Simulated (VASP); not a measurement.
**WC: relaxation of shape and atoms at fixed volume with revPBE+D4**

WC:

```
CELL_PARAMETERS angstrom
2.87782 0.00000 0.00000
-1.43891 2.49227 0.00000
0.00000 0.00000 2.80832
ATOMIC_POSITIONS crystal
W 0.00000 0.00000 0.00000
C 0.66667 0.33333 0.50000
```

| Quantity | Value |
| --- | --- |
| Program | VASP 6.6.1 |
| Task | relaxation of shape and atoms at fixed volume |
| Functional | revPBE |
| Dispersion | D4 |
| Potentials or basis | VASP PAW PBE potentials, release 64 (W_sv, C) |
| Cutoff | 600 eV |
| k mesh | 10 × 10 × 8 |
| Occupations | gaussian, width 0.05 eV |
| Spin | no spin polarisation |
| Dipole correction | no |
| Further INCAR settings | ALGO = Normal; EDIFF = 1e-07; IBRION = 2; EDIFFG = -0.01; NSW = 60; ISIF = 4 |

The energy gained by relaxing is 0.0 meV/atom and the ionic steps are 3. The pressure after relaxing is 9.6 GPa. The band gap on the k mesh is zero (bands 9 and 10 overlap by 1.27 eV) and the dispersion energy per atom is -0.837 eV.

Final structure:
```xyz
2
Lattice="2.8761 0.0000 0.0000 -1.4381 2.4908 0.0000 0.0000 0.0000 2.8116" Properties=species:S:1:pos:R:3 pbc="T T T"
W     0.0000    0.0000    0.0000
C     1.4381    0.8303    1.4058
```

Levels at points of the mesh, in eV from the Fermi level:
| k point | band 7 | band 8 | band 9 | band 10 | band 11 | band 12 |
| --- | --- | --- | --- | --- | --- | --- |
| (0.00, 0.00, 0.00) | -3.46 | -3.46 | 0.06 | 3.36 | 3.36 | 5.78 |
| (0.50, 0.00, 0.00) | -3.79 | -3.73 | -0.50 | 2.42 | 4.72 | 5.10 |
| (0.00, 0.00, 0.50) | -2.10 | -2.10 | -0.63 | -0.63 | 3.75 | 4.60 |
| (0.50, 0.00, 0.50) | -4.48 | -4.30 | 0.32 | 4.63 | 5.52 | 6.88 |

It took 31 s on 1 thread of Intel Xeon 8481C (shared host), peak memory 0.16 GiB.

Caveat: the PAW data sets were made with another functional, which shifts forces and pressure a little; spin-orbit coupling is left out, which moves the levels of the heavy elements.
